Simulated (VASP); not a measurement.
# Si (Fd-3m) in VASP: single point with PBE

Aim: the single point of Si with PBE.

All numbers are computed with VASP 6.6.1; they aren't measurements. Logs are shortened: lines on timing, memory, paths and dates and some standing lists are left out, and cuts for length are marked.

## Step 1: The cell of the first run

The structure is cubic, space group Fd-3m (No. 227). Conventional cell: a = 5.470 Å, b = 5.470 Å, c = 5.470 Å, α = 90.00°, β = 90.00°, γ = 90.00°. Si (site symmetry -43m) has 4 Si at 2.37 Å within 3.1 Å.

## Step 2: Single point, PBE

INCAR reads:

```
SYSTEM = Si
PREC = Accurate ; ENCUT = 500
EDIFF = 1E-6 ; ISMEAR = 0
SIGMA = 0.01 ; LREAL = .False.
LASPH = .True. ; NELM = 120
ALGO = Normal ; ISIF = 2
LWAVE = .False. ; LCHARG = .True.
GGA = PE ; LELF = .True.
LVHAR = .True. ; NBANDS = 11
GGA_COMPAT = .False.
```

KPOINTS reads:

```
Automatic mesh
0
Gamma
  9 9 9
  0 0 0
```

POSCAR reads:

```
Si
1.0
    0.0000000000      2.7348634851      2.7348634851
    2.7348634851      0.0000000000      2.7348634851
    2.7348634851      2.7348634851      0.0000000000
Si
2
Direct
    0.7500000000      0.7500000000      0.7500000000
    0.5000000000      0.5000000000      0.5000000000
```

Potentials or basis: VASP PAW PBE potentials, release 64 (Si).

Started as:

```console
$ cat potpaw_PBE.64/Si/POTCAR > POTCAR
$ mpirun -np 1 vasp_std > vasp.out
```

OUTCAR:

```text
SYSTEM = Si
   PREC = Accurate
   ENCUT = 500
   EDIFF = 1E-6
   ISMEAR = 0
   LREAL = .False.
   LASPH = .True.
   NELM = 120
   ISIF = 2
   GGA = PE

 ion  position               nearest neighbor table
   1  0.750  0.750  0.750-   2 2.37   2 2.37   2 2.37   2 2.37
   2  0.500  0.500  0.500-   1 2.37   1 2.37   1 2.37   1 2.37

  LATTYP: Found a face centered cubic cell.
 ALAT       =     5.4697269702

  Lattice vectors:

 A1 = (   0.0000000000,   2.7348634851,   2.7348634851)
 A2 = (   2.7348634851,   0.0000000000,   2.7348634851)
 A3 = (   2.7348634851,   2.7348634851,   0.0000000000)

Analysis of symmetry for initial positions (statically):
=====================================================================
 Subroutine PRICEL returns:
 Original cell was already a primitive cell.

 Routine SETGRP: Setting up the symmetry group for a
 face centered cubic supercell.

 Subroutine GETGRP returns: Found 48 space group operations
 (whereof 24 operations were pure point group operations)
 out of a pool of 48 trial point group operations.

The static configuration has the point symmetry T_d .
 The point group associated with its full space group is O_h .

Analysis of symmetry for dynamics (positions and initial velocities):
=====================================================================
 Subroutine PRICEL returns:
 Original cell was already a primitive cell.

 Routine SETGRP: Setting up the symmetry group for a
 face centered cubic supercell.

 Subroutine GETGRP returns: Found 48 space group operations
 (whereof 24 operations were pure point group operations)
 out of a pool of 48 trial point group operations.

The dynamic configuration has the point symmetry T_d .
 The point group associated with its full space group is O_h .

 Subroutine INISYM returns: Found 48 space group operations
 (whereof 24 operations are pure point group operations),
 and found     1 'primitive' translations

----------------------------------------------------------------------------------------

                                     Primitive cell

  volume of cell :      40.9107

  direct lattice vectors                    reciprocal lattice vectors
     0.000000000  2.734863485  2.734863485    -0.182824482  0.182824482  0.182824482
     2.734863485  0.000000000  2.734863485     0.182824482 -0.182824482  0.182824482
     2.734863485  2.734863485  0.000000000     0.182824482  0.182824482 -0.182824482

  length of vectors
     3.867681032  3.867681032  3.867681032     0.316661292  0.316661292  0.316661292

  position of ions in fractional coordinates (direct lattice)
     0.750000000  0.750000000  0.750000000
     0.500000000  0.500000000  0.500000000

  ion indices of the primitive-cell ions
   primitive index   ion index
                 1           1
                 2           2

----------------------------------------------------------------------------------------

 KPOINTS: Automatic mesh

Automatic generation of k-mesh.
 Grid dimensions read from file:
 generate k-points for:    9    9    9

 Generating k-lattice:

  Cartesian coordinates                     Fractional coordinates (reciprocal lattice)
    -0.020313831  0.020313831  0.020313831     0.111111111  0.000000000  0.000000000
     0.020313831 -0.020313831  0.020313831     0.000000000  0.111111111  0.000000000
     0.020313831  0.020313831 -0.020313831     0.000000000  0.000000000  0.111111111

  Length of vectors
     0.035184588  0.035184588  0.035184588

  Shift w.r.t. Gamma in fractional coordinates (k-lattice)
     0.000000000  0.000000000  0.000000000

 Subroutine IBZKPT returns following result:
 ===========================================

 Found     35 irreducible k-points:

 Following reciprocal coordinates:
            Coordinates               Weight
  0.000000  0.000000  0.000000      1.000000
  0.111111  0.000000  0.000000      8.000000
  0.222222  0.000000  0.000000      8.000000
  0.333333  0.000000  0.000000      8.000000
  0.444444  0.000000  0.000000      8.000000
  0.111111  0.111111  0.000000      6.000000
[... 16 lines left out ...]
 -0.333333  0.333333  0.000000     12.000000
  0.444444  0.444444  0.000000      6.000000
 [... further k-points ...]
   k-points           NKPTS =     35   k-points in BZ     NKDIM =     35   number of bands    NBANDS=     11
   number of dos      NEDOS =    301   number of ions     NIONS =      2
   total plane-waves  NPLWV =  21952
   dimension x,y,z NGX =    28 NGY =   28 NGZ =   28
   dimension x,y,z NGXF=    56 NGYF=   56 NGZF=   56
   ions per type =               2
   NGX,Y,Z   is equivalent  to a cutoff of  12.04, 12.04, 12.04 a.u.
   NGXF,Y,Z  is equivalent  to a cutoff of  24.07, 24.07, 24.07 a.u.
 SYSTEM =  Si
   PREC   = accura    normal or accurate (medium, high low for compatibility)
   ISTART =      0    job   : 0-new  1-cont  2-samecut
   ICHARG =      2    charge: 1-file 2-atom 10-const
   ISPIN  =      1    spin polarized calculation?
   LNONCOLLINEAR =      F non collinear calculations
   LSORBIT =      F    spin-orbit coupling
   LASPH  =      T    aspherical Exc in radial PAW
   ENCUT  =  500.0 eV  36.75 Ry    6.06 a.u.   7.05  7.05  7.05*2*pi/ulx,y,z
   NELM   =    120;   NELMIN=  2; NELMDL= -5     # of ELM steps
   EDIFF  = 0.1E-05   stopping-criterion for ELM
   LREAL  =      F    real-space projection
   EDIFFG = 0.1E-04   stopping-criterion for IOM
   NSW    =      0    number of steps for IOM
   IBRION =     -1    ionic relax: 0-MD 1-quasi-New 2-CG
   NFREE  =      0    steps in history (QN), initial steepest desc. (CG)
   ISIF   =      2    stress and relaxation
   ISYM   =      2    0-nonsym 1-usesym 2-fastsym
   POTIM  = 0.5000    time-step for ionic-motion
   TEBEG  =    0.0;   TEEND  =   0.0 temperature during run
   PSTRESS=    0.0 pullay stress
   NELECT =       8.0000    total number of electrons
   NUPDOWN=      -1.0000    fix difference up-down
   EMIN   =  10.00;   EMAX   =-10.00  energy-range for DOS
   EFERMI =   0.00;   METHOD = LEGACY
   ISMEAR =     0;   SIGMA  =   0.01  broadening in eV -4-tet -1-fermi 0-gaus
   EFERMI_NEDOS =   21; number of points for ismear=-14 and -15
   IALGO  =     38    algorithm
   IMIX   =      4    mixing-type and parameters
     AMIX     =   0.40;   BMIX     =  1.00
     AMIX_MAG =   1.60;   BMIX_MAG =  1.00
  volume/ion in A,a.u.               =      20.46       138.04
  Fermi-wavevector in a.u.,A,eV,Ry     =   0.950224  1.795662 12.285041  0.902925
  Thomas-Fermi vector in A             =   2.078580
   LORBIT       =      0    0 simple, 1 ext, 2 COOP (PROOUT), +10 PAW based schemes
   GGA     = PE    functional components
   LHFCALC =     F    Hartree Fock is set to
   AEXX    =    0.0000 exact exchange contribution
   IVDW    =     0    specifies the selected vdW correction
   LEPSILON=     F    determine dielectric tensor
   LRPA    =     F    only Hartree local field effects (RPA)
 non-spin polarized calculation
 Gauss-broadening in eV      SIGMA  =   0.01
  energy-cutoff  :      500.00
  volume of cell :       40.91
 maximum number of plane-waves:      1049
   NGX = 15   NGY = 15   NGZ = 15

 number of electron       8.0000000 magnetization

 Free energy of the ion-electron system (eV)
  ---------------------------------------------------
  ext. energy  EPLUGINS =         0.00000000
  ---------------------------------------------------
  free energy    TOTEN  =       -10.84826017 eV

  energy without entropy =      -10.84826017  energy(sigma->0) =      -10.84826017

 E-fermi :   5.6836     XC(G=0):  -9.3250

 val. band max:        5.6109683761   @ k =   0.0000   0.0000   0.0000
 cond. band min:       6.2351115842   @ k =   0.4444   0.4444   0.0000
 fundamental gap:      0.6241432081
 Fermi energy:         5.6835784947

 k-point     1 :       0.0000    0.0000    0.0000
  band No.  band energies     occupation
      1      -6.2001      2.00000
      2       5.6110      2.00000
      3       5.6110      2.00000
      4       5.6110      2.00000
      5       8.1676      0.00000
      6       8.1676      0.00000
      7       8.1676      0.00000
      8       8.7386      0.00000
      9      13.3198      0.00000
     10      13.3198      0.00000
     11      13.4860      0.00000

 k-point     2 :       0.1111    0.0000    0.0000
  band No.  band energies     occupation
      1      -6.0415      2.00000
      2       4.2720      2.00000
      3       5.3789      2.00000
      4       5.3789      2.00000
      5       8.0988      0.00000
      6       8.5096      0.00000
      7       8.5096      0.00000
      8       9.8977      0.00000
      9      12.9139      0.00000
     10      12.9139      0.00000
     11      14.1233      0.00000

 k-point     3 :       0.2222    0.0000    0.0000
  band No.  band energies     occupation
      1      -5.5760      2.00000
      2       2.2231      2.00000
      3       4.9624      2.00000
      4       4.9624      2.00000
      5       7.6738      0.00000
      6       9.0337      0.00000
      7       9.0337      0.00000
      8      11.8792      0.00000
      9      12.6903      0.00000
     10      12.6903      0.00000
     11      14.6386      0.00000

 k-point     4 :       0.3333    0.0000    0.0000
  band No.  band energies     occupation
      1      -4.8507      2.00000
      2       0.3431      2.00000
      3       4.6289      2.00000
      4       4.6289      2.00000
      5       7.3016      0.00000
      6       9.1142      0.00000
      7       9.1142      0.00000
      8      13.3920      0.00000
      9      13.5648      0.00000
     10      13.5648      0.00000
     11      14.5883      0.00000

 k-point     5 :       0.4444    0.0000    0.0000
  band No.  band energies     occupation
      1      -4.0801      2.00000
      2      -1.0227      2.00000
      3       4.4550      2.00000
      4       4.4550      2.00000
      5       7.1012      0.00000
      6       8.9843      0.00000
      7       8.9843      0.00000
      8      13.3482      0.00000
      9      15.3131      0.00000
     10      15.3131      0.00000
     11      16.2427      0.00000
[... 211 lines left out ...]
 k-point    21 :       0.4444    0.3333    0.0000
  band No.  band energies     occupation
      1      -3.6068      2.00000
      2      -0.4116      2.00000
      3       2.5386      2.00000
      4       3.0905      2.00000
      5       6.6125      0.00000
      6       7.6724      0.00000
      7      13.0705      0.00000
      8      13.1357      0.00000
      9      16.7726      0.00000
     10      16.9298      0.00000
     11      17.3544      0.00000

 k-point    22 :      -0.4444    0.3333    0.0000
  band No.  band energies     occupation
      1      -2.8318      2.00000
      2      -1.2908      2.00000
      3       1.6572      2.00000
      4       3.1952      2.00000
      5       6.8090      0.00000
      6       9.2460      0.00000
      7      12.7688      0.00000
      8      12.8616      0.00000
      9      14.9661      0.00000
     10      15.0440      0.00000
     11      18.9906      0.00000

 k-point    23 :      -0.3333    0.3333    0.0000
  band No.  band energies     occupation
      1      -3.0051      2.00000
      2      -1.1010      2.00000
      3       1.3031      2.00000
      4       3.5432      2.00000
      5       7.1992      0.00000
      6      11.3874      0.00000
      7      12.0168      0.00000
      8      12.5788      0.00000
      9      12.9029      0.00000
     10      13.2628      0.00000
     11      19.8475      0.00000

 k-point    24 :       0.4444    0.4444    0.0000
  band No.  band energies     occupation
      1      -2.9434      2.00000
      2      -1.2604      2.00000
      3       2.8662      2.00000
      4       2.8662      2.00000
      5       6.2351      0.00000
      6       6.6354      0.00000
      7      14.8251      0.00000
      8      14.8251      0.00000
      9      17.0664      0.00000
     10      17.2497      0.00000
     11      17.2507      0.00000

 [... further k-points ...]

------------------------ aborting loop because EDIFF is reached ----------------------------------------

  FORCE on cell =-STRESS in cart. coord.  units (eV):
  Direction    XX          YY          ZZ          XY          YZ          ZX
  --------------------------------------------------------------------------------------
  -------------------------------------------------------------------------------------
  Total       -0.0130110     -0.0130110     -0.0130110      0.0000000      0.0000000      0.0000000
  in kB       -0.5095460     -0.5095460     -0.5095460      0.0000000      0.0000000      0.0000000
  external PRESSURE =      -0.5095460 kB  Pullay stress =       0.0000000 kB

 VOLUME and BASIS-vectors are now :
 -----------------------------------------------------------------------------
  energy-cutoff  :      500.00
  volume of cell :       40.91
      direct lattice vectors                 reciprocal lattice vectors
     0.000000000  2.734863485  2.734863485    -0.182824482  0.182824482  0.182824482
     2.734863485  0.000000000  2.734863485     0.182824482 -0.182824482  0.182824482
     2.734863485  2.734863485  0.000000000     0.182824482  0.182824482 -0.182824482

 POSITION                                       TOTAL-FORCE (eV/Angst)
 -----------------------------------------------------------------------------------
      4.10230      4.10230      4.10230        -0.000000     -0.000000     -0.000000
      2.73486      2.73486      2.73486         0.000000      0.000000      0.000000
 -----------------------------------------------------------------------------------
    total drift:                               -0.000000      0.000000     -0.000000

  FREE ENERGIE OF THE ION-ELECTRON SYSTEM (eV)
  ---------------------------------------------------
  free  energy   TOTEN  =       -10.8482601726 eV

  energy  without entropy=      -10.8482601726  energy(sigma->0) =      -10.84826017
```

Wall time 13 s (1 thread of Intel Xeon 8481C, shared host); peak memory 0.15 GiB.

Results:

```
Free energy            : -10.8483 eV
Pressure               : -0.1 GPa
Band gap on the k mesh : 0.62 eV (least direct gap 2.56 eV)
```

Caveat: an odd mesh through Γ misses points on the zone boundary, where band edges can lie.
